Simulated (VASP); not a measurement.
# H2C2O (P-1) in VASP: electric field gradients with PBE+D3(BJ)

Aim: the electric field gradients of H2C2O with PBE+D3(BJ).

Program: VASP 6.6.1. These are calculated values, not measurements. Logs are shortened: lines on timing, memory, paths and dates and some standing lists are left out, and cuts for length are marked.

### 1 The cell of the first run

The typed cell holds 20 atoms: a = 4.941 Å, b = 6.998 Å, c = 7.091 Å, α = 112.60°, β = 97.00°, γ = 107.37°.

### 2 Electric field gradients, PBE+D3(BJ)

Contents of INCAR:

```
ALGO = Normal
EDIFF = 1E-8
ENCUT = 520
GGA = PE
ISIF = 2
ISMEAR = 0
IVDW = 12
LASPH = T
LCHARG = F
LEFG = T
LREAL = Auto
LWAVE = F
NBANDS = 48
NELM = 80
PREC = Accurate
SIGMA = 0.01
```

Contents of KPOINTS:

```
k-points
0
Gamma
  6 4 4
```

Contents of POSCAR:

```
H2C2O
1.0
    4.9413035271     -0.0026818314     -0.0050369288
   -2.0850452162      6.6799237988      0.0459763059
   -0.8588967460     -3.1662043136      6.2863503520
H C O
8 8 4
Direct
    0.6789548794      0.8824079636      0.4731534834
    0.3210451206      0.1175920364      0.5268465166
    0.7839083858      0.7698659352      0.2337438119
    0.2160916142      0.2301340648      0.7662561881
    0.8451356209      0.6832996246      0.4348881780
    0.1548643791      0.3167003754      0.5651118220
    0.5388881647      0.0846019705      0.1777154898
    0.4611118353      0.9153980295      0.8222845102
    0.6916768314      0.7309382990      0.3537620016
    0.3083231686      0.2690617010      0.6462379984
    0.4060534969      0.5519931486      0.2606994564
    0.5939465031      0.4480068514      0.7393005436
    0.8814960841      0.2254584362      0.1016386640
    0.1185039159      0.7745415638      0.8983613360
    0.1657875431      0.4006588503      0.1855497247
    0.8342124569      0.5993411497      0.8144502753
    0.7752006479      0.1009562922      0.9078358893
    0.2247993521      0.8990437078      0.0921641107
    0.7452850468      0.2094935303      0.2473652498
    0.2547149532      0.7905064697      0.7526347502
```

Potentials or basis: VASP PAW PBE potentials, release 64 (H, C, O).

The run is started by

```console
cat potpaw_PBE.64/H/POTCAR potpaw_PBE.64/C/POTCAR potpaw_PBE.64/O/POTCAR > POTCAR
mpirun -np 1 vasp_std > vasp.out
```

OUTCAR:

```text
EDIFF = 1E-8
   ENCUT = 520
   GGA = PE
   ISIF = 2
   ISMEAR = 0
   IVDW = 12
   LASPH = T
   LREAL = Auto
   NELM = 80
   PREC = Accurate
 IVDW          = 12

 ion  position               nearest neighbor table
   1  0.679  0.882  0.473-   9 1.10
   2  0.321  0.118  0.527-  10 1.10
   3  0.784  0.770  0.234-   9 1.10
   4  0.216  0.230  0.766-  10 1.10
   5  0.845  0.683  0.435-   9 1.10
   6  0.155  0.317  0.565-  10 1.10
   7  0.539  0.085  0.178-  19 1.03
   8  0.461  0.915  0.822-  20 1.03
   9  0.692  0.731  0.354-   3 1.10   1 1.10   5 1.10  11 1.44
  10  0.308  0.269  0.646-   4 1.10   2 1.10   6 1.10  12 1.44
  11  0.406  0.552  0.261-  15 1.22   9 1.44
  12  0.594  0.448  0.739-  16 1.22  10 1.44
  13  0.881  0.225  0.102-  17 1.25  19 1.32  15 1.43
  14  0.119  0.775  0.898-  18 1.25  20 1.32  16 1.43
  15  0.166  0.401  0.186-  11 1.22  13 1.43
  16  0.834  0.599  0.814-  12 1.22  14 1.43
  17  0.775  0.101  0.908-  13 1.25
  18  0.225  0.899  0.092-  14 1.25
  19  0.745  0.209  0.247-   7 1.03  13 1.32
  20  0.255  0.791  0.753-   8 1.03  14 1.32

  LATTYP: Found a triclinic cell.
 ALAT       =     7.8173767851
 B/A-ratio  =     1.5376081876
 C/A-ratio  =     0.6320927030
 COS(alpha) =     0.0082953983
 COS(beta)  =     0.3776588968
 COS(gamma) =     0.8133201374

  Lattice vectors:

 A1 = (  -2.9439419622,   3.5137194852,   6.3323266579)
 A2 = (  -0.0876836513,  10.1909614526,   6.3732660350)
 A3 = (  -4.9413035271,   0.0026818314,   0.0050369288)

Analysis of symmetry for initial positions (statically):
=====================================================================
 Subroutine PRICEL returns:
 Original cell was already a primitive cell.

 Routine SETGRP: Setting up the symmetry group for a
 triclinic supercell.

 Subroutine GETGRP returns: Found  2 space group operations
 (whereof  2 operations were pure point group operations)
 out of a pool of  2 trial point group operations.

The static configuration has the point symmetry S_2 .

Analysis of symmetry for dynamics (positions and initial velocities):
=====================================================================
 Subroutine PRICEL returns:
 Original cell was already a primitive cell.

 Routine SETGRP: Setting up the symmetry group for a
 triclinic supercell.

 Subroutine GETGRP returns: Found  2 space group operations
 (whereof  2 operations were pure point group operations)
 out of a pool of  2 trial point group operations.

The dynamic configuration has the point symmetry S_2 .

 Subroutine INISYM returns: Found  2 space group operations
 (whereof  2 operations are pure point group operations),
 and found     1 'primitive' translations

----------------------------------------------------------------------------------------

                                     Primitive cell

  volume of cell :     208.1190

  direct lattice vectors                    reciprocal lattice vectors
     4.941303527 -0.002681831 -0.005036929     0.202470263  0.062790206  0.059288403
    -2.085045216  6.679923799  0.045976306     0.000157635  0.149234028  0.075185249
    -0.858896746 -3.166204314  6.286350352     0.000161076 -0.001041138  0.158572436

  length of vectors
     4.941306822  6.997921787  7.090892336     0.220117996  0.167103685  0.158575936

  position of ions in fractional coordinates (direct lattice)
     0.678954879  0.882407964  0.473153483
     0.321045121  0.117592036  0.526846517
     0.783908386  0.769865935  0.233743812
     0.216091614  0.230134065  0.766256188
     0.845135621  0.683299625  0.434888178
     0.154864379  0.316700375  0.565111822
[... 12 lines left out ...]
     0.745285047  0.209493530  0.247365250
     0.254714953  0.790506470  0.752634750

  ion indices of the primitive-cell ions
   primitive index   ion index
                 1           1
                 2           2
                 3           3
                 4           4
                 5           5
                 6           6
[... 12 lines left out ...]
                19          19
                20          20

[... 50 lines left out ...]
  0.333333  0.250000  0.250000      2.000000
  0.500000  0.250000  0.250000      2.000000
 [... further k-points ...]
   k-points           NKPTS =     52   k-points in BZ     NKDIM =     52   number of bands    NBANDS=     48
   number of dos      NEDOS =    301   number of ions     NIONS =     20
   total plane-waves  NPLWV = 116640
   dimension x,y,z NGX =    40 NGY =   54 NGZ =   54
   dimension x,y,z NGXF=    80 NGYF=  108 NGZF=  108
   ions per type =               8   8   4
   NGX,Y,Z   is equivalent  to a cutoff of  13.46, 12.83, 12.66 a.u.
   NGXF,Y,Z  is equivalent  to a cutoff of  26.92, 25.66, 25.32 a.u.
 SYSTEM =  unknown system
   PREC   = accura    normal or accurate (medium, high low for compatibility)
   ISTART =      0    job   : 0-new  1-cont  2-samecut
   ICHARG =      2    charge: 1-file 2-atom 10-const
   ISPIN  =      1    spin polarized calculation?
   LNONCOLLINEAR =      F non collinear calculations
   LSORBIT =      F    spin-orbit coupling
   LASPH  =      T    aspherical Exc in radial PAW
   ENCUT  =  520.0 eV  38.22 Ry    6.18 a.u.   9.19 13.01 13.18*2*pi/ulx,y,z
   NELM   =     80;   NELMIN=  2; NELMDL= -5     # of ELM steps
   EDIFF  = 0.1E-07   stopping-criterion for ELM
   LREAL  =      T    real-space projection
   EDIFFG = 0.1E-06   stopping-criterion for IOM
   NSW    =      0    number of steps for IOM
   IBRION =     -1    ionic relax: 0-MD 1-quasi-New 2-CG
   NFREE  =      0    steps in history (QN), initial steepest desc. (CG)
   ISIF   =      2    stress and relaxation
   ISYM   =      2    0-nonsym 1-usesym 2-fastsym
   POTIM  = 0.5000    time-step for ionic-motion
   TEBEG  =    0.0;   TEEND  =   0.0 temperature during run
   PSTRESS=    0.0 pullay stress
   NELECT =      64.0000    total number of electrons
   NUPDOWN=      -1.0000    fix difference up-down
   EMIN   =  10.00;   EMAX   =-10.00  energy-range for DOS
   EFERMI =   0.00;   METHOD = LEGACY
   ISMEAR =     0;   SIGMA  =   0.01  broadening in eV -4-tet -1-fermi 0-gaus
   EFERMI_NEDOS =   21; number of points for ismear=-14 and -15
   IALGO  =     38    algorithm
   IMIX   =      4    mixing-type and parameters
     AMIX     =   0.40;   BMIX     =  1.00
     AMIX_MAG =   1.60;   BMIX_MAG =  1.00
  volume/ion in A,a.u.               =      10.41        70.22
  Fermi-wavevector in a.u.,A,eV,Ry     =   1.105005  2.088157 16.613203  1.221036
  Thomas-Fermi vector in A             =   2.241486
   LORBIT       =      0    0 simple, 1 ext, 2 COOP (PROOUT), +10 PAW based schemes
   GGA     = PE    functional components
   LHFCALC =     F    Hartree Fock is set to
   AEXX    =    0.0000 exact exchange contribution
   IVDW    =    12    specifies the selected vdW correction
   LEPSILON=     F    determine dielectric tensor
   LRPA    =     F    only Hartree local field effects (RPA)
 non-spin polarized calculation
 Gauss-broadening in eV      SIGMA  =   0.01
  energy-cutoff  :      520.00
  volume of cell :      208.12
 maximum number of plane-waves:      5630
 NGX is ok and might be reduce to    40

 number of electron      64.0000004 magnetization

 Free energy of the ion-electron system (eV)
  ---------------------------------------------------
  ext. energy  EPLUGINS =         0.00000000
  ---------------------------------------------------
  free energy    TOTEN  =      -126.24104251 eV

  energy without entropy =     -126.24104251  energy(sigma->0) =     -126.24104251

 E-fermi :  -1.5384     XC(G=0):  -7.9273

 val. band max:       -1.6836180315   @ k =   0.5000   0.5000   0.0000
 cond. band min:       2.0340120175   @ k =   0.0000   0.2500   0.5000
 fundamental gap:      3.7176300490
 Fermi energy:        -1.5383744683

 k-point     1 :       0.0000    0.0000    0.0000
  band No.  band energies     occupation
      1     -23.4715      2.00000
      2     -23.0651      2.00000
      3     -21.1608      2.00000
      4     -20.7697      2.00000
      5     -15.2168      2.00000
      6     -15.0253      2.00000
[... 1117 lines left out ...]
     43       7.6109      0.00000
     44       7.8197      0.00000

 [... further k-points ...]

 [bands above 44 left out]

------------------------ aborting loop because EDIFF is reached ----------------------------------------

 Edisp (eV)   -1.32341

 E8    (eV) :    -0.3250

  FORCE on cell =-STRESS in cart. coord.  units (eV):
  Direction    XX          YY          ZZ          XY          YZ          ZX
  --------------------------------------------------------------------------------------
  -------------------------------------------------------------------------------------
  Total       0.14739     0.03399     0.95589     0.27725     0.03713    -0.10702
  in kB       1.13466     0.26171     7.35879     2.13436     0.28582    -0.82388
  external pressure =        2.92 kB  Pullay stress =        0.00 kB

 VOLUME and BASIS-vectors are now :
 -----------------------------------------------------------------------------
  energy-cutoff  :      520.00
  volume of cell :      208.12
      direct lattice vectors                 reciprocal lattice vectors
     4.941303527 -0.002681831 -0.005036929     0.202470263  0.062790206  0.059288403
    -2.085045216  6.679923799  0.045976306     0.000157635  0.149234028  0.075185249
    -0.858896746 -3.166204314  6.286350352     0.000161076 -0.001041138  0.158572436

 POSITION                                       TOTAL-FORCE (eV/Angst)
 -----------------------------------------------------------------------------------
      1.10867      4.39450      3.01156        -0.008600      0.011658      0.015271
      0.88869     -0.88346      3.31573         0.008600     -0.011658     -0.015271
      2.06756      4.40046      1.50084         0.010079      0.011718     -0.012431
     -0.07020     -0.88943      4.82645        -0.010079     -0.011718      0.012431
      2.37784      3.18518      2.76102         0.016578     -0.010631      0.010323
     -0.38048      0.32586      3.56627        -0.016578      0.010631     -0.010323
[... 12 lines left out ...]
      3.03341      0.61419      1.56090        -0.086627     -0.061786      0.120993
     -1.03605      2.89684      4.76639         0.086627      0.061786     -0.120993
 -----------------------------------------------------------------------------------
    total drift:                               -0.000000      0.000000     -0.000000

  FREE ENERGIE OF THE ION-ELECTRON SYSTEM (eV)
  ---------------------------------------------------
  free  energy   TOTEN  =      -127.5644492277 eV

  energy  without entropy=     -127.5644492277  energy(sigma->0) =     -127.56444923

 Electric field gradients (V/A^2)
---------------------------------------------------------------------
 ion       V_xx      V_yy      V_zz      V_xy      V_xz      V_yz
---------------------------------------------------------------------
   1      -5.341     0.016     5.325   -10.007   -12.275    16.377
   2      -5.341     0.016     5.325   -10.007   -12.275    16.377
   3      -6.145     0.355     5.790    10.282   -11.618   -15.932
   4      -6.145     0.355     5.790    10.282   -11.618   -15.932
   5       7.130    -2.124    -5.005   -14.657    13.253    -9.385
   6       7.130    -2.124    -5.005   -14.657    13.253    -9.385
[... 12 lines left out ...]
  19      33.724    -4.985   -28.739    80.469   -45.421   -38.977
  20      33.724    -4.985   -28.739    80.469   -45.421   -38.977
---------------------------------------------------------------------

 Electric field gradients after diagonalization (V/A^2)
 (convention: |V_zz| > |V_xx| > |V_yy|)
----------------------------------------------------------------------
 ion       V_xx      V_yy      V_zz     asymmetry (V_yy - V_xx)/ V_zz
----------------------------------------------------------------------
   1     -14.018   -12.994    27.012       0.038
   2     -14.018   -12.994    27.012       0.038
   3     -13.680   -12.906    26.586       0.029
   4     -13.680   -12.906    26.586       0.029
   5     -13.514   -12.782    26.296       0.028
   6     -13.514   -12.782    26.296       0.028
[... 12 lines left out ...]
  19     -68.734   -52.284   121.018       0.136
  20     -68.734   -52.284   121.018       0.136
----------------------------------------------------------------------

           NMR quadrupolar parameters

 Cq : quadrupolar parameter    Cq=e*Q*V_zz/h
 eta: asymmetry parameters     (V_yy - V_xx)/ V_zz
 Q  : nuclear electric quadrupole moment in mb (millibarn)
----------------------------------------------------------------------
 ion       Cq(MHz)       eta       Q (mb)
----------------------------------------------------------------------
   1       0.065       0.038       1.000
   2       0.065       0.038       1.000
   3       0.064       0.029       1.000
   4       0.064       0.029       1.000
   5       0.064       0.028       1.000
   6       0.064       0.028       1.000
[... 12 lines left out ...]
  19       0.293       0.136       1.000
  20       0.293       0.136       1.000
----------------------------------------------------------------------
```

It took 25 min on 1 thread of Intel Xeon 8481C, shared host; peak memory 0.52 GiB.

Results:

| Item | Value |
| --- | --- |
| Free energy | -127.5644 eV |
| Pressure | 0.3 GPa |
| Largest force | 0.381 eV/Å |
| Band gap on the k mesh | 3.72 eV (least direct gap 3.82 eV) |
| Largest electric field gradient by atom | H +27.0, +26.6, +26.3, +20.3 (each value once); C +15.8, -44.2, +35.4, -23.9 (each value once); O -123.4, +121.0 (each value once) V/Å² |
| Dispersion energy per atom | -0.066 eV |

Forces in eV/Å, atoms in the order of the input:
```
H   -0.009  0.012  0.015
H    0.009 -0.012 -0.015
H    0.010  0.012 -0.012
H   -0.010 -0.012  0.012
H    0.017 -0.011  0.010
H   -0.017  0.011 -0.010
H   -0.072 -0.058  0.018
H    0.072  0.058 -0.018
C   -0.010 -0.005 -0.005
C    0.010  0.005  0.005
C    0.038  0.036  0.022
C   -0.038 -0.036 -0.022
C    0.187  0.190  0.250
C   -0.187 -0.190 -0.250
C   -0.052 -0.044 -0.024
C    0.052  0.044  0.024
O   -0.048 -0.082 -0.369
O    0.048  0.082  0.369
O   -0.087 -0.062  0.121
O    0.087  0.062 -0.121
```

Electric field gradients, principal values (V/Å²):
| atom | least | middle | greatest (by size) |
| --- | --- | --- | --- |
| 1 H | -12.994 | -14.018 | 27.012 |
| 2 H | -12.994 | -14.018 | 27.012 |
| 3 H | -12.906 | -13.680 | 26.586 |
| 4 H | -12.906 | -13.680 | 26.586 |
| 5 H | -12.782 | -13.514 | 26.296 |
| 6 H | -12.782 | -13.514 | 26.296 |
| 7 H | -8.357 | -11.919 | 20.275 |
| 8 H | -8.357 | -11.919 | 20.275 |
| 9 C | -6.234 | -9.577 | 15.811 |
| 10 C | -6.234 | -9.577 | 15.811 |
| 11 C | 11.420 | 32.785 | -44.205 |
| 12 C | 11.420 | 32.785 | -44.205 |
| 13 C | -6.562 | -28.865 | 35.427 |
| 14 C | -6.562 | -28.865 | 35.427 |
| 15 C | 11.237 | 12.653 | -23.890 |
| 16 C | 11.237 | 12.653 | -23.890 |
| 17 O | 32.606 | 90.828 | -123.434 |
| 18 O | 32.606 | 90.828 | -123.434 |
| 19 O | -52.284 | -68.734 | 121.018 |
| 20 O | -52.284 | -68.734 | 121.018 |

Caveat: without QUAD_EFG the Cq values of the log hold for a quadrupole moment of 1 mb, not for the nuclei. A k mesh can miss the band edges.
